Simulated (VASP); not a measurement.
# Cr (Fd-3m) in VASP: further runs

The runs below take Cr through relaxation of cell and atoms, single point, with LDA.

Everything below comes from runs of VASP 6.6.1. Logs are shortened: lines on timing, memory, paths and dates and some standing lists are left out, and cuts for length are marked.

### Step 1. The cell of the first run

The structure is cubic, space group Fd-3m (No. 227). Conventional cell: a = 5.060 Å, b = 5.060 Å, c = 5.060 Å, α = 90.00°, β = 90.00°, γ = 90.00°. Cr (site symmetry -43m) has 4 Cr at 2.19 Å within 2.9 Å.

This isn't the form of Cr at room conditions, which is bcc.

### Step 2. Relaxation of cell and atoms, LDA, collinear spin, ferromagnetic start

INCAR reads:

```
SYSTEM = Cr
PREC = Accurate
ENCUT = 500
EDIFF = 1E-7
ISMEAR = -1
SIGMA = 0.05
LREAL = .False.
LASPH = .True.
NELM = 200
ALGO = Normal
ISIF = 3
LWAVE = .False.
LCHARG = .False.
ISPIN = 2
MAGMOM = 1.5 1.5
LORBIT = 11
LMAXMIX = 4
GGA = CA
IBRION = 2
NSW = 80
EDIFFG = -0.01
GGA_COMPAT = .False.
NELMIN = 4
```

KPOINTS reads:

```
regular mesh
0
Gamma
  11 11 11
  0 0 0
```

POSCAR reads:

```
Cr
1.0
    0.0000000000      2.5297724266      2.5297724266
    2.5297724266      0.0000000000      2.5297724266
    2.5297724266      2.5297724266      0.0000000000
Cr
2
Direct
    0.1250000000      0.1250000000      0.1250000000
    0.8750000000      0.8750000000      0.8750000000
```

Potentials or basis: VASP PAW LDA potentials, release 64 (Cr_pv).

The run is started by

```bash
cat potpaw_LDA.64/Cr_pv/POTCAR > POTCAR
mpirun -np 1 vasp_std > vasp.out
```

OUTCAR:

```text
SYSTEM = Cr
   PREC = Accurate
   ENCUT = 500
   EDIFF = 1E-7
   ISMEAR = -1
   LREAL = .False.
   LASPH = .True.
   NELM = 200
   ISIF = 3
   ISPIN = 2
   LORBIT = 11
   GGA = CA
   IBRION = 2
   NSW = 80
   EDIFFG = -0.01
   NELMIN = 4

 ion  position               nearest neighbor table
   1  0.125  0.125  0.125-   2 2.19   2 2.19   2 2.19   2 2.19
   2  0.875  0.875  0.875-   1 2.19   1 2.19   1 2.19   1 2.19

  LATTYP: Found a face centered cubic cell.
 ALAT       =     5.0595448532

  Lattice vectors:

 A1 = (   0.0000000000,   2.5297724266,   2.5297724266)
 A2 = (   2.5297724266,   0.0000000000,   2.5297724266)
 A3 = (   2.5297724266,   2.5297724266,   0.0000000000)

Analysis of symmetry for initial positions (statically):
=====================================================================
 Subroutine PRICEL returns:
 Original cell was already a primitive cell.

 Routine SETGRP: Setting up the symmetry group for a
 face centered cubic supercell.

 Subroutine GETGRP returns: Found 48 space group operations
 (whereof 12 operations were pure point group operations)
 out of a pool of 48 trial point group operations.

The static configuration has the point symmetry D_3d.
 The point group associated with its full space group is O_h .

Analysis of symmetry for dynamics (positions and initial velocities):
=====================================================================
 Subroutine PRICEL returns:
 Original cell was already a primitive cell.

 Routine SETGRP: Setting up the symmetry group for a
 face centered cubic supercell.

 Subroutine GETGRP returns: Found 48 space group operations
 (whereof 12 operations were pure point group operations)
 out of a pool of 48 trial point group operations.

The dynamic configuration has the point symmetry D_3d.
 The point group associated with its full space group is O_h .

Analysis of structural, dynamic, and magnetic symmetry:
=====================================================================
 Subroutine PRICEL returns:
 Original cell was already a primitive cell.

 Routine SETGRP: Setting up the symmetry group for a
 face centered cubic supercell.

 Subroutine GETGRP returns: Found 48 space group operations
 (whereof 12 operations were pure point group operations)
 out of a pool of 48 trial point group operations.

The overall configuration has the point symmetry D_3d.
 The point group associated with its full space group is O_h .

 Subroutine INISYM returns: Found 48 space group operations
 (whereof 12 operations are pure point group operations),
 and found     1 'primitive' translations

----------------------------------------------------------------------------------------

                                     Primitive cell

  volume of cell :      32.3798

  direct lattice vectors                    reciprocal lattice vectors
     0.000000000  2.529772427  2.529772427    -0.197646237  0.197646237  0.197646237
     2.529772427  0.000000000  2.529772427     0.197646237 -0.197646237  0.197646237
     2.529772427  2.529772427  0.000000000     0.197646237  0.197646237 -0.197646237

  length of vectors
     3.577638475  3.577638475  3.577638475     0.342333324  0.342333324  0.342333324

  position of ions in fractional coordinates (direct lattice)
     0.125000000  0.125000000  0.125000000
     0.875000000  0.875000000  0.875000000

  ion indices of the primitive-cell ions
   primitive index   ion index
                 1           1
                 2           2

----------------------------------------------------------------------------------------

 KPOINTS: regular mesh

Automatic generation of k-mesh.
 Grid dimensions read from file:
 generate k-points for:   11   11   11

 Generating k-lattice:

  Cartesian coordinates                     Fractional coordinates (reciprocal lattice)
    -0.017967840  0.017967840  0.017967840     0.090909091  0.000000000  0.000000000
     0.017967840 -0.017967840  0.017967840     0.000000000  0.090909091  0.000000000
     0.017967840  0.017967840 -0.017967840     0.000000000  0.000000000  0.090909091

  Length of vectors
     0.031121211  0.031121211  0.031121211

  Shift w.r.t. Gamma in fractional coordinates (k-lattice)
     0.000000000  0.000000000  0.000000000

 Subroutine IBZKPT returns following result:
 ===========================================

 Found     56 irreducible k-points:

 Following reciprocal coordinates:
            Coordinates               Weight
  0.000000  0.000000  0.000000      1.000000
  0.090909  0.000000  0.000000      8.000000
  0.181818  0.000000  0.000000      8.000000
  0.272727  0.000000  0.000000      8.000000
  0.363636  0.000000  0.000000      8.000000
  0.454545  0.000000  0.000000      8.000000
[... 16 lines left out ...]
 -0.272727  0.181818  0.000000     24.000000
 -0.181818  0.181818  0.000000     12.000000
 [... further k-points ...]
   k-points           NKPTS =     56   k-points in BZ     NKDIM =     56   number of bands    NBANDS=     18
   number of dos      NEDOS =    301   number of ions     NIONS =      2
   total plane-waves  NPLWV =  21952
   dimension x,y,z NGX =    28 NGY =   28 NGZ =   28
   dimension x,y,z NGXF=    56 NGYF=   56 NGZF=   56
   ions per type =               2
   NGX,Y,Z   is equivalent  to a cutoff of  13.01, 13.01, 13.01 a.u.
   NGXF,Y,Z  is equivalent  to a cutoff of  26.02, 26.02, 26.02 a.u.
 SYSTEM =  Cr
   PREC   = accura    normal or accurate (medium, high low for compatibility)
   ISTART =      0    job   : 0-new  1-cont  2-samecut
   ICHARG =      2    charge: 1-file 2-atom 10-const
   ISPIN  =      2    spin polarized calculation?
   LNONCOLLINEAR =      F non collinear calculations
   LSORBIT =      F    spin-orbit coupling
   LASPH  =      T    aspherical Exc in radial PAW
   ENCUT  =  500.0 eV  36.75 Ry    6.06 a.u.   6.52  6.52  6.52*2*pi/ulx,y,z
   NELM   =    200;   NELMIN=  4; NELMDL= -5     # of ELM steps
   EDIFF  = 0.1E-06   stopping-criterion for ELM
   LREAL  =      F    real-space projection
   EDIFFG = -.1E-01   stopping-criterion for IOM
   NSW    =     80    number of steps for IOM
   IBRION =      2    ionic relax: 0-MD 1-quasi-New 2-CG
   NFREE  =      1    steps in history (QN), initial steepest desc. (CG)
   ISIF   =      3    stress and relaxation
   ISYM   =      2    0-nonsym 1-usesym 2-fastsym
   POTIM  = 0.5000    time-step for ionic-motion
   TEBEG  =    0.0;   TEEND  =   0.0 temperature during run
   PSTRESS=    0.0 pullay stress
   NELECT =      24.0000    total number of electrons
   NUPDOWN=      -1.0000    fix difference up-down
   EMIN   =  10.00;   EMAX   =-10.00  energy-range for DOS
   EFERMI =   0.00;   METHOD = LEGACY
   ISMEAR =    -1;   SIGMA  =   0.05  broadening in eV -4-tet -1-fermi 0-gaus
   EFERMI_NEDOS =   21; number of points for ismear=-14 and -15
   IALGO  =     38    algorithm
   IMIX   =      4    mixing-type and parameters
     AMIX     =   0.40;   BMIX     =  1.00
     AMIX_MAG =   1.60;   BMIX_MAG =  1.00
  volume/ion in A,a.u.               =      16.19       109.25
  Fermi-wavevector in a.u.,A,eV,Ry     =   1.481564  2.799750 29.865228  2.195032
  Thomas-Fermi vector in A             =   2.595459
   LORBIT       =     11    0 simple, 1 ext, 2 COOP (PROOUT), +10 PAW based schemes
   GGA     = CA    functional components
   LHFCALC =     F    Hartree Fock is set to
   AEXX    =    0.0000 exact exchange contribution
   IVDW    =     0    specifies the selected vdW correction
   LEPSILON=     F    determine dielectric tensor
   LRPA    =     F    only Hartree local field effects (RPA)
 conjugate gradient relaxation of ions
 spin polarized calculation
  energy-cutoff  :      500.00
  volume of cell :       32.38
 maximum number of plane-waves:       869
 NGX is ok and might be reduce to    28

--------------------------------------- Ionic step        1  -------------------------------------------

 number of electron      24.0000020 magnetization      -0.0009833

 number of electron      24.0000020 magnetization       0.0001318

 Free energy of the ion-electron system (eV)
  ---------------------------------------------------
  ext. energy  EPLUGINS =         0.00000000
  ---------------------------------------------------
  free energy    TOTEN  =       -16.75453495 eV

  energy without entropy =      -16.72125585  energy(sigma->0) =      -16.73789540

------------------------ aborting loop because EDIFF is reached ----------------------------------------

  FORCE on cell =-STRESS in cart. coord.  units (eV):
  Direction    XX          YY          ZZ          XY          YZ          ZX
  --------------------------------------------------------------------------------------
  -------------------------------------------------------------------------------------
  Total       -1.5255237     -1.5255237     -1.5255237      0.0000000      0.0000000      0.0000000
  in kB      -75.4840501    -75.4840501    -75.4840501      0.0000000      0.0000000      0.0000000
  external PRESSURE =     -75.4840501 kB  Pullay stress =       0.0000000 kB
[... 61 lines left out ...]
--------------------------------------- Ionic step        3  -------------------------------------------

 number of electron      23.9999986 magnetization       0.0000182

 number of electron      23.9999986 magnetization      -0.0000006

 Free energy of the ion-electron system (eV)
  ---------------------------------------------------
  ext. energy  EPLUGINS =         0.00000000
  ---------------------------------------------------
  free energy    TOTEN  =       -16.80656715 eV

  energy without entropy =      -16.77630309  energy(sigma->0) =      -16.79143512

 E-fermi :   7.0186     XC(G=0): -12.0785

 val. band max:        7.0174038999   @ k =   0.3636   0.2727   0.0909
 cond. band min:       7.0190229654   @ k =   0.4545   0.0909   0.0000
 fundamental gap:      0.0016190655
 Fermi energy:         7.0186091621

 spin component 1

 k-point     1 :       0.0000    0.0000    0.0000
  band No.  band energies     occupation
      1     -35.3798      1.00000
      2     -35.3798      1.00000
      3     -35.3798      1.00000
      4     -34.3594      1.00000
      5     -34.3594      1.00000
      6     -34.3594      1.00000
[... 10 lines left out ...]
     17      10.4224      0.00000
     18      13.6670      0.00000
[... 468 lines left out ...]
      4     -34.4349      1.00000
      5     -34.2819      1.00000
      6     -34.2031      1.00000
[... 10 lines left out ...]
     17      10.6287      0.00000
     18      13.6666      0.00000

 [... further k-points ...]

 spin component 2

 k-point     1 :       0.0000    0.0000    0.0000
  band No.  band energies     occupation
      1     -35.3798      1.00000
      2     -35.3798      1.00000
      3     -35.3798      1.00000
      4     -34.3594      1.00000
      5     -34.3594      1.00000
      6     -34.3594      1.00000
[... 10 lines left out ...]
     17      10.4224      0.00000
     18      13.6662      0.00000
[... 512 lines left out ...]
  FREE ENERGIE OF THE ION-ELECTRON SYSTEM (eV)
  ---------------------------------------------------
  free  energy   TOTEN  =       -16.8065671496 eV

  energy  without entropy=      -16.7763030875  energy(sigma->0) =      -16.79143512

 reached required accuracy - stopping structural energy minimisation

 total charge

# of ion       s       p       d       tot
------------------------------------------
    1        0.480   6.202   4.598  11.280
    2        0.480   6.202   4.598  11.280
--------------------------------------------------
tot          0.961  12.403   9.195  22.559

 magnetization (x)

# of ion       s       p       d       tot
------------------------------------------
    1       -0.000   0.000  -0.000  -0.000
    2       -0.000   0.000  -0.000  -0.000
--------------------------------------------------
tot         -0.000   0.000  -0.000  -0.000
```

Run time: 4.4 min. Hardware: 1 thread of Oxide Virtual Turin-like, shared host; peak memory 0.15 GiB.

What came out:

* Free energy: -16.8066 eV
* Relaxed volume: 15.15 Å³/atom
* Relaxed cell: a = 3.499 Å, b = 3.499 Å, c = 3.499 Å, α = 60.00°, β = 60.00°, γ = 60.00°
* Space group after relaxing (to 0.1 Å): Fd-3m (No. 227)
* Energy gained by relaxing: 26.0 meV/atom
* Ionic steps: 3
* Pressure after relaxing: -0.1 GPa
* Band gap on the k mesh: zero (filled and empty bands overlap)
* Net moment: 0.00 μB per cell
* Valence electrons inside the program's atomic spheres: Cr 11.28

The path:
| step | energy change (eV) | largest force (eV/Å) | pressure (GPa) | volume (Å³) |
| --- | --- | --- | --- | --- |
| 1 | 0.0000 | 0.0000 | -7.55 | 32.38 |
| 2 | -0.0255 | 0.0000 | 6.52 | 28.94 |
| 3 | -0.0520 | 0.0000 | -0.06 | 30.30 |

Final structure:
```
CELL_PARAMETERS angstrom
0.00000 2.47438 2.47438
2.47438 0.00000 2.47438
2.47438 2.47438 0.00000
ATOMIC_POSITIONS crystal
Cr 0.12500 0.12500 0.12500
Cr 0.87500 0.87500 0.87500
```

Caveat: the moments typed at the start vanished in this run.

(Continued in part 2 of 2.)
